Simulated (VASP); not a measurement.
# LiAl3O (C2/m) in VASP: single point with PBE

Aim: the single point of LiAl3O with PBE.

Program: VASP 6.6.1. These are calculated values, not measurements. Logs are shortened: lines on timing, memory, paths and dates and some standing lists are left out, and cuts for length are marked.

## Step 1: The cell of the first run

The structure is monoclinic, space group C2/m (No. 12). Conventional cell: a = 6.177 Å, b = 7.094 Å, c = 4.174 Å, α = 90.00°, β = 128.16°, γ = 90.00°. Li (site symmetry 2/m) has 2 O at 2.09 Å and 4 Al at 2.78 Å within 2.8 Å. Al (site symmetry 2/m) has 2 O at 2.43 Å and 8 Al at 2.70 to 3.05 Å and 4 Li at 3.09 to 3.32 Å within 3.4 Å. Within 2.4 Å of Al (site symmetry 2) lie 1 O at 1.83 Å. O (site symmetry 2/m) has 4 Al at 1.83 to 2.43 Å and 2 Li at 2.09 Å within 2.5 Å.

The cell was generated, and may not be a known phase.

## Step 2: Single point, PBE

The input, INCAR:

```
ALGO = Normal
EDIFF = 1E-6
ENCUT = 750
GGA = PE
GGA_COMPAT = F
ISIF = 2
ISMEAR = 0
LASPH = T
LCHARG = T
LELF = T
LREAL = F
LVHAR = T
LWAVE = F
NBANDS = 17
NELM = 120
PREC = Accurate
SIGMA = 0.2
```

The input, KPOINTS:

```
k-points
0
Gamma
  5 5 3
```

The input, POSCAR:

```
LiAl3O
1.0
    3.0778012274     -3.5472468618     -0.2551951769
    3.0778012274      3.5472468618     -0.2551951769
   -3.3143916841      0.0000000000      3.5681349873
Li Al O
1 3 1
Direct
    0.5000000000      0.5000000000      0.0000000000
    0.0000000000      0.0000000000      0.0000000000
    0.2585592105      0.7414407895      0.5000000000
    0.7414407895      0.2585592105      0.5000000000
    0.0000000000      0.0000000000      0.5000000000
```

Potentials or basis: VASP PAW PBE potentials, release 64 (Li_sv, Al, O).

Started as:

```console
$ cat potpaw_PBE.64/Li_sv/POTCAR potpaw_PBE.64/Al/POTCAR potpaw_PBE.64/O/POTCAR > POTCAR
$ mpirun -np 1 vasp_std > vasp.out
```

OUTCAR:

```text
EDIFF = 1E-6
   ENCUT = 750
   GGA = PE
   ISIF = 2
   ISMEAR = 0
   LASPH = T
   LREAL = F
   NELM = 120
   PREC = Accurate

 ion  position               nearest neighbor table
   1  0.500  0.500  0.000-   5 2.09   5 2.09   3 2.78   3 2.78   4 2.78   4 2.78   4 2.98   4 2.98
                             3 2.98   3 2.98
   2  0.000  0.000  0.000-   5 2.43   5 2.43   4 2.70   3 2.70   4 2.70   3 2.70   4 3.05   4 3.05
                             3 3.05   3 3.05
   3  0.259  0.741  0.500-   5 1.83   2 2.70   2 2.70   1 2.78   1 2.78   1 2.98   1 2.98   2 3.05
                             2 3.05   4 3.09   4 3.09   4 3.32   4 3.32
   4  0.741  0.259  0.500-   5 1.83   2 2.70   2 2.70   1 2.78   1 2.78   1 2.98   1 2.98   2 3.05
                             2 3.05   3 3.09   3 3.09   3 3.32   3 3.32
   5  0.000  0.000  0.500-   3 1.83   4 1.83   1 2.09   1 2.09   2 2.43   2 2.43

  Warning from LATTYP: Got some problem with cell dimensions!
  Tried to take original basis but could not verify dimensions!
  LATTYP: Found a base centered monoclinic cell.
 ALAT       =     6.1767256613
 B/A-ratio  =     1.1485848834
 C/A-ratio  =     0.6757626636
 COS(beta)  =    -0.6178315429

  Lattice vectors:

 A1 = (  -3.0778012274,   3.5472468618,   0.2551951769)
 A2 = (  -3.0778012274,  -3.5472468618,   0.2551951769)
 A3 = (   2.8412107707,   0.0000000000,   3.0577446335)

Analysis of symmetry for initial positions (statically):
=====================================================================
 Subroutine PRICEL returns:
 Original cell was already a primitive cell.

 Routine SETGRP: Setting up the symmetry group for a
 base centered monoclinic supercell.

 Subroutine GETGRP returns: Found  4 space group operations
 (whereof  4 operations were pure point group operations)
 out of a pool of  4 trial point group operations.

The static configuration has the point symmetry C_2h.

Analysis of symmetry for dynamics (positions and initial velocities):
=====================================================================
 Subroutine PRICEL returns:
 Original cell was already a primitive cell.

 Routine SETGRP: Setting up the symmetry group for a
 base centered monoclinic supercell.

 Subroutine GETGRP returns: Found  4 space group operations
 (whereof  4 operations were pure point group operations)
 out of a pool of  4 trial point group operations.

The dynamic configuration has the point symmetry C_2h.

 Subroutine INISYM returns: Found  4 space group operations
 (whereof  4 operations are pure point group operations),
 and found     1 'primitive' translations

----------------------------------------------------------------------------------------

                                     Primitive cell

  volume of cell :      71.9112

  direct lattice vectors                    reciprocal lattice vectors
     3.077801227 -3.547246862 -0.255195177     0.176009613 -0.140954385  0.163492917
     3.077801227  3.547246862 -0.255195177     0.176009613  0.140954385  0.163492917
    -3.314391684  0.000000000  3.568134987     0.025176628  0.000000000  0.303644680

  length of vectors
     4.703290898  4.703290898  4.869987631     0.278527300  0.278527300  0.304686650

  position of ions in fractional coordinates (direct lattice)
     0.500000000  0.500000000  0.000000000
     0.000000000  0.000000000  0.000000000
     0.258559211  0.741440789  0.500000000
     0.741440789  0.258559211  0.500000000
     0.000000000  0.000000000  0.500000000

  ion indices of the primitive-cell ions
   primitive index   ion index
                 1           1
                 2           2
                 3           3
                 4           4
                 5           5

----------------------------------------------------------------------------------------

 KPOINTS: k-points

Automatic generation of k-mesh.
 Grid dimensions read from file:
 generate k-points for:    5    5    3

 Generating k-lattice:

  Cartesian coordinates                     Fractional coordinates (reciprocal lattice)
     0.035201923 -0.028190877  0.032698583     0.200000000 -0.000000000  0.000000000
     0.035201923  0.028190877  0.032698583    -0.000000000  0.200000000  0.000000000
     0.008392209  0.000000000  0.101214893     0.000000000  0.000000000  0.333333333

  Length of vectors
     0.055705460  0.055705460  0.101562217

  Shift w.r.t. Gamma in fractional coordinates (k-lattice)
     0.000000000  0.000000000  0.000000000

 Subroutine IBZKPT returns following result:
 ===========================================

 Found     24 irreducible k-points:

 Following reciprocal coordinates:
            Coordinates               Weight
  0.000000  0.000000  0.000000      1.000000
  0.200000 -0.000000  0.000000      4.000000
  0.400000  0.000000  0.000000      4.000000
  0.200000  0.200000  0.000000      2.000000
  0.400000  0.200000  0.000000      4.000000
 -0.400000  0.200000 -0.000000      4.000000
[... 16 lines left out ...]
 -0.200000 -0.400000  0.333333      4.000000
 -0.200000 -0.200000  0.333333      2.000000
   k-points           NKPTS =     24   k-points in BZ     NKDIM =     24   number of bands    NBANDS=     17
   number of dos      NEDOS =    301   number of ions     NIONS =      5
   total plane-waves  NPLWV =  84672
   dimension x,y,z NGX =    42 NGY =   42 NGZ =   48
   dimension x,y,z NGXF=    84 NGYF=   84 NGZF=   96
   ions per type =               1   3   1
   NGX,Y,Z   is equivalent  to a cutoff of  14.85, 14.85, 16.39 a.u.
   NGXF,Y,Z  is equivalent  to a cutoff of  29.69, 29.69, 32.77 a.u.
 SYSTEM =  unknown system
   PREC   = accura    normal or accurate (medium, high low for compatibility)
   ISTART =      0    job   : 0-new  1-cont  2-samecut
   ICHARG =      2    charge: 1-file 2-atom 10-const
   ISPIN  =      1    spin polarized calculation?
   LNONCOLLINEAR =      F non collinear calculations
   LSORBIT =      F    spin-orbit coupling
   LASPH  =      T    aspherical Exc in radial PAW
   ENCUT  =  750.0 eV  55.12 Ry    7.42 a.u.  10.50 10.50 10.87*2*pi/ulx,y,z
   NELM   =    120;   NELMIN=  2; NELMDL= -5     # of ELM steps
   EDIFF  = 0.1E-05   stopping-criterion for ELM
   LREAL  =      F    real-space projection
   EDIFFG = 0.1E-04   stopping-criterion for IOM
   NSW    =      0    number of steps for IOM
   IBRION =     -1    ionic relax: 0-MD 1-quasi-New 2-CG
   NFREE  =      0    steps in history (QN), initial steepest desc. (CG)
   ISIF   =      2    stress and relaxation
   ISYM   =      2    0-nonsym 1-usesym 2-fastsym
   POTIM  = 0.5000    time-step for ionic-motion
   TEBEG  =    0.0;   TEEND  =   0.0 temperature during run
   PSTRESS=    0.0 pullay stress
   NELECT =      18.0000    total number of electrons
   NUPDOWN=      -1.0000    fix difference up-down
   EMIN   =  10.00;   EMAX   =-10.00  energy-range for DOS
   EFERMI =   0.00;   METHOD = LEGACY
   ISMEAR =     0;   SIGMA  =   0.20  broadening in eV -4-tet -1-fermi 0-gaus
   EFERMI_NEDOS =   21; number of points for ismear=-14 and -15
   IALGO  =     38    algorithm
   IMIX   =      4    mixing-type and parameters
     AMIX     =   0.40;   BMIX     =  1.00
     AMIX_MAG =   1.60;   BMIX_MAG =  1.00
  volume/ion in A,a.u.               =      14.38        97.06
  Fermi-wavevector in a.u.,A,eV,Ry     =   1.031732  1.949691 14.483006  1.064471
  Thomas-Fermi vector in A             =   2.165895
   LORBIT       =      0    0 simple, 1 ext, 2 COOP (PROOUT), +10 PAW based schemes
   GGA     = PE    functional components
   LHFCALC =     F    Hartree Fock is set to
   AEXX    =    0.0000 exact exchange contribution
   IVDW    =     0    specifies the selected vdW correction
   LEPSILON=     F    determine dielectric tensor
   LRPA    =     F    only Hartree local field effects (RPA)
 non-spin polarized calculation
 Gauss-broadening in eV      SIGMA  =   0.20
  energy-cutoff  :      750.00
  volume of cell :       71.91
 maximum number of plane-waves:      3368
 NGX is ok and might be reduce to    42

 number of electron      17.9999999 magnetization

 Free energy of the ion-electron system (eV)
  ---------------------------------------------------
  ext. energy  EPLUGINS =         0.00000000
  ---------------------------------------------------
  free energy    TOTEN  =       -21.81779182 eV

  energy without entropy =      -21.80179629  energy(sigma->0) =      -21.80979406

 E-fermi :   6.3771     XC(G=0):  -9.8130

 val. band max:        6.3097956947   @ k =   0.2000   0.2000   0.0000
 cond. band min:       6.4762760641   @ k =  -0.2000  -0.2000   0.3333
 fundamental gap:      0.1664803693
 Fermi energy:         6.3771453678

 k-point     1 :       0.0000    0.0000    0.0000
  band No.  band energies     occupation
      1     -40.0933      2.00000
      2     -13.7892      2.00000
      3      -1.9101      2.00000
      4      -1.1146      2.00000
      5       0.3066      2.00000
      6       0.8101      2.00000
[... 9 lines left out ...]
     16      12.2811      0.00000
     17      12.5600      0.00000

 k-point     2 :       0.2000   -0.0000    0.0000
  band No.  band energies     occupation
      1     -40.0931      2.00000
      2     -13.7876      2.00000
      3      -1.9468      2.00000
      4      -0.7972      2.00000
      5       0.2765      2.00000
      6       0.9208      2.00000
[... 9 lines left out ...]
     16      12.8381      0.00000
     17      13.5827      0.00000

 k-point     3 :       0.4000    0.0000    0.0000
  band No.  band energies     occupation
      1     -40.0928      2.00000
      2     -13.7852      2.00000
      3      -1.8919      2.00000
      4      -0.1343      2.00000
      5       0.2403      2.00000
      6       0.8123      2.00000
[... 392 lines left out ...]
 k-point    23 :      -0.2000   -0.4000    0.3333
  band No.  band energies     occupation
      1     -40.0930      2.00000
      2     -13.7664      2.00000
      3      -1.9802      2.00000
      4      -1.1264      2.00000
      5       0.5064      2.00000
      6       1.6495      2.00000
[... 9 lines left out ...]
     16      13.5188      0.00000
     17      13.6384      0.00000

 k-point    24 :      -0.2000   -0.2000    0.3333
  band No.  band energies     occupation
      1     -40.0932      2.00000
      2     -13.7612      2.00000
      3      -2.1578      2.00000
      4      -1.4324      2.00000
      5       0.7166      2.00000
      6       1.4267      2.00000
[... 9 lines left out ...]
     16      12.4788      0.00000
     17      13.1282      0.00000

------------------------ aborting loop because EDIFF is reached ----------------------------------------

  FORCE on cell =-STRESS in cart. coord.  units (eV):
  Direction    XX          YY          ZZ          XY          YZ          ZX
  --------------------------------------------------------------------------------------
  -------------------------------------------------------------------------------------
  Total        0.0977828     -0.1315121     -0.0520522      0.0000000      0.0000000      0.0685552
  in kB        2.1785970     -2.9300828     -1.1597206      0.0000000      0.0000000      1.5274068
  external PRESSURE =      -0.6370688 kB  Pullay stress =       0.0000000 kB

 VOLUME and BASIS-vectors are now :
 -----------------------------------------------------------------------------
  energy-cutoff  :      750.00
  volume of cell :       71.91
      direct lattice vectors                 reciprocal lattice vectors
     3.077801227 -3.547246862 -0.255195177     0.176009613 -0.140954385  0.163492917
     3.077801227  3.547246862 -0.255195177     0.176009613  0.140954385  0.163492917
    -3.314391684  0.000000000  3.568134987     0.025176628  0.000000000  0.303644680

 POSITION                                       TOTAL-FORCE (eV/Angst)
 -----------------------------------------------------------------------------------
      3.07780      0.00000     -0.25520         0.000000     -0.000000      0.000000
      0.00000      0.00000      0.00000         0.000000     -0.000000      0.000000
      1.42061      1.71290      1.52887        -0.000000     -0.007586      0.000000
      1.42061     -1.71290      1.52887         0.000000      0.007586     -0.000000
     -1.65720      0.00000      1.78407         0.000000      0.000000      0.000000
 -----------------------------------------------------------------------------------
    total drift:                                0.000000     -0.000000     -0.000000

  FREE ENERGIE OF THE ION-ELECTRON SYSTEM (eV)
  ---------------------------------------------------
  free  energy   TOTEN  =       -21.8177918232 eV

  energy  without entropy=      -21.8017962883  energy(sigma->0) =      -21.80979406
```

It took 22 s on 1 thread of Intel Xeon 8481C, shared host; peak memory 0.28 GiB.

What came out:

- Free energy: -21.8178 eV
- Pressure: -0.1 GPa
- Largest force: 0.008 eV/Å
- Band gap on the k mesh: zero (bands 9 and 10 overlap by 0.95 eV)

Forces on the atoms (eV/Å):
```
Li   0.000  0.000  0.000
Al   0.000  0.000  0.000
Al   0.000 -0.008  0.000
Al   0.000  0.008  0.000
O    0.000  0.000  0.000
```

Levels at points of the mesh, in eV from the Fermi level:
```csv
k point,band 5,band 6,band 7,band 8,band 9,band 10,band 11,band 12,band 13,band 14
"(0.00, 0.00, 0.00)",-6.07,-5.57,-1.11,-0.95,0.49,0.92,0.99,2.26,2.65,3.04
```

Caveat: the k points lie up to 0.45 Å⁻¹ apart, too coarse for converged energies and pressures of a metal.

The gap in the log of VASP goes by the Fermi energy; the results here count the filled bands.